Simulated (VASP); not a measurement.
Write the native input for VASP 6.6.1 that does the following.

```
Task                   : single point
Functional             : PBE
Potentials or basis    : VASP PAW PBE potentials, release 64 (B, O)
Cutoff                 : 600 eV
k mesh                 : 22 × 22 × 22
Occupations            : gaussian, width 0.1 eV
Spin                   : no spin polarisation
Dipole correction      : no
Further INCAR settings : ALGO = Normal; EDIFF = 1e-06; NBANDS = 12
```

The structure of BO lies in POSCAR:

```
BO
1.0
    2.4036645840      0.0000000000      0.0000000000
    0.0000000000      2.4036645840      0.0000000000
    0.0000000000      0.0000000000      2.4036645840
B O
1 1
Direct
    0.0000000000      0.0000000000      0.0000000000
    0.5000000000      0.5000000000      0.5000000000
```

The cell was generated, and may not be a known phase.

These files were run (other wordings do the same):

INCAR

```
SYSTEM = BO
PREC = Accurate
ENCUT = 600
EDIFF = 1E-6
ISMEAR = 0
SIGMA = 0.1
LREAL = .False.
LASPH = .True.
NELM = 120
ALGO = Normal
ISIF = 2
LWAVE = .False.
LCHARG = .False.
GGA = PE
NBANDS = 12
GGA_COMPAT = .False.
```

KPOINTS

```
regular mesh
0
Gamma
  22 22 22
  0 0 0
```

Potentials or basis: VASP PAW PBE potentials, release 64 (B, O).

Command:

```console
$ cat potpaw_PBE.64/B/POTCAR potpaw_PBE.64/O/POTCAR > POTCAR
$ mpirun -np 1 vasp_std > vasp.out
```

Results of the run:

| Quantity | Value |
| --- | --- |
| Pressure | -0.4 GPa |
| Band gap on the k mesh | zero (an odd number of electrons rules out a gap without spin polarisation) |

Caveat: an odd number of electrons without spin polarisation forces a metal; a magnetic or distorted state may lie lower.

Wall time 48 s on 1 thread of Intel Xeon 8481C, on a shared host, peak memory 0.18 GiB.
